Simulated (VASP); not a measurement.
A run of VASP 6.6.1:

POSCAR

```
Ti3Cd
1.0
    4.1925190900      0.0000000000      0.0000000000
    0.0000000000      4.1925190900      0.0000000000
    0.0000000000      0.0000000000      4.1510090000
Ti Cd
3 1
Direct
    0.0000000000      0.5000000000      0.5000000000
    0.5000000000      0.0000000000      0.5000000000
    0.5000000000      0.5000000000      0.0000000000
    0.0000000000      0.0000000000      0.0000000000
```

File INCAR.step1:

```
PREC = Accurate
ENCUT = 520
ISMEAR = 1
SIGMA = 0.1
LREAL = False
LASPH = True
NELM = 100
NBANDS = 32
GGA = PE
ALGO = Normal
EDIFF = 1E-4
LWAVE = True
LCHARG = False
```

File INCAR.step2:

```
PREC = Accurate
ENCUT = 520
EDIFF = 1E-7
ISMEAR = 1
SIGMA = 0.1
LREAL = False
LASPH = True
NELM = 100
ALGO = Normal
ISIF = 2
LWAVE = False
LCHARG = False
METAGGA = R2SCAN
LMIXTAU = True
NBANDS = 32
ISTART = 1
```

KPOINTS

```
regular mesh
0
Gamma
  8 8 8
```

Potentials or basis: VASP PAW PBE potentials, release 64 (Ti_sv, Cd).

Launch:

```sh
$ cat potpaw_PBE.64/Ti_sv/POTCAR potpaw_PBE.64/Cd/POTCAR > POTCAR
$ cp INCAR.step1 INCAR
$ mpirun -np 1 vasp_std > vasp.out
$ cp INCAR.step2 INCAR
$ mpirun -np 1 vasp_std > vasp.out
```

Hardware: 1 thread of Intel(R) Xeon(R) 6975P-C (Granite Rapids) (shared host).

Problem. How long does it take, and how much memory?

Solution. It took 3.9 min on 1 thread of Intel(R) Xeon(R) 6975P-C (Granite Rapids) (shared host), peak memory 0.29 GiB. Counts: k points 75.
